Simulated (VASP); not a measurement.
Write the native input for VASP 6.6.1 that does the following.

```
Task                               : single point
Functional                         : HF
Potentials or basis                : VASP PAW PBE potentials, release 64 (Ga_d)
Cutoff                             : 520 eV
k mesh                             : 5 × 5 × 4
Occupations                        : fermi-dirac, width 0.05 eV
Spin                               : no spin polarisation
Dipole correction                  : no
Grid for exact exchange (PRECFOCK) : Normal
Further INCAR settings             : ALGO = Normal; EDIFF = 1e-06; NBANDS = 20
Share of exact exchange            : 1
```

The system is Ga.

```
Ga
1.0
     1.44129   -4.08297   -0.02851
     1.44129    4.08297   -0.02851
    -0.19104    0.00000    3.48720
Ga
2
Direct
  0.13775 0.86225 0.75000
  0.86225 0.13775 0.25000
```

The input as run:

POSCAR

```
Ga
1.0
    1.4412919479     -4.0829669991     -0.0285101213
    1.4412919479      4.0829669991     -0.0285101213
   -0.1910432543      0.0000000000      3.4872041616
Ga
2
Direct
    0.1377458701      0.8622541299      0.7500000000
    0.8622541299      0.1377458701      0.2500000000
```

INCAR.step1

```
PREC = Accurate
ENCUT = 520
EDIFF = 1E-5
ISMEAR = -1
SIGMA = 0.05
LREAL = F
LASPH = T
NELM = 100
ALGO = Normal
ISIF = 2
LWAVE = T
NBANDS = 20
GGA = PE
```

INCAR.step2

```
PREC = Accurate
ENCUT = 520
EDIFF = 1E-6
ISMEAR = -1
SIGMA = 0.05
LREAL = F
LASPH = T
NELM = 100
ALGO = Normal
ISIF = 2
LWAVE = F
LCHARG = T
GGA = PE
LHFCALC = T
AEXX = 1.0
ALDAC = 0.0
AGGAC = 0.0
PRECFOCK = Normal
LELF = T
LVHAR = T
NBANDS = 20
ISTART = 1
```

KPOINTS

```
regular mesh
0
Gamma
  5 5 4
```

Potentials or basis: VASP PAW PBE potentials, release 64 (Ga_d).

The run is started by

```console
$ cat potpaw_PBE.64/Ga_d/POTCAR > POTCAR
$ cp INCAR.step1 INCAR
$ mpirun -np 1 vasp_std > vasp.out
$ cp INCAR.step2 INCAR
$ mpirun -np 1 vasp_std > vasp.out
```

It gave:

```yaml
Pressure: -0.1 GPa
Band_gap_on_the_k_mesh: zero (bands 13 and 14 overlap by 12.40 eV)
```

Caveat: the k points lie up to 0.46 Å⁻¹ apart, too coarse for converged energies and pressures of a metal; the PAW data sets were made with another functional, which shifts forces and pressure a little.

Wall time 60 min on 1 thread of Intel(R) Xeon(R) 6975P-C (Granite Rapids), with other jobs on the host, peak memory 0.2 GiB.
